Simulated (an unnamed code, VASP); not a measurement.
# One calculation of Ta4Cu, two programs

```
Ta Cu
1.0
    -2.90833    2.90833    2.90833
     2.90833   -2.90833    2.90833
     2.90833    2.90833   -2.90833
Ta Cu
4 1
Direct
  0.00000 0.00000 0.50000
  0.00000 0.50000 0.00000
  0.50000 0.00000 0.00000
  0.50000 0.50000 0.50000
  0.00000 0.00000 0.00000
```

Change from the starting cell: species swapped into the MnGa4 type (Im-3m, No. 229).

Alike in both runs: functional PBE; k mesh 4 × 4 × 4; occupations gaussian, width 0.1 eV; no spin polarisation.

The unnamed code relaxed the structure, and its values are those at the end. VASP's run is a single point on that final structure, the one shown.

|  | VASP | unnamed code |
| --- | --- | --- |
| version | VASP 6.6.1 | unnamed code |
| potentials or method | VASP PAW PBE potentials, release 64 (Ta_pv, Cu) | scalar-relativistic, plane waves, PAW |
| plane-wave cutoff (eV) | 520 | 420 |
| valence electrons in the cell | 55 | 71 |

```tsv
	VASP	unnamed code	unnamed code less VASP
gap on the k mesh at the Fermi level (eV)	none	none	-
pressure (GPa)	0.3	0.3	-0.05
```

A gap of «none» marks a metal or a gap that the smearing closes. With one functional, cell and mesh, what is left measures potentials, basis and numerics. VASP's potentials hold 55 valence electrons a cell and the unnamed code's 71, so a difference there can come from the potentials and not from the codes.

The k mesh is coarse, so the values compare programs but aren't converged. Spin-orbit coupling is off throughout.

Cost of the runs:

- unnamed code: 12 s of wall time on 1 thread of an Arm Neoverse V2, started by `dft run input.yaml --threads 1 --pin off --max-ram 2560MiB --backend cpu --events-out ev --progress --plain --runs-dir out`.

Each time is that of a single run on a shared host, so it is rough. The unnamed code's time covers its whole relaxation, of 6 steps. The unnamed code was a development build. These times show the scale of the cost.
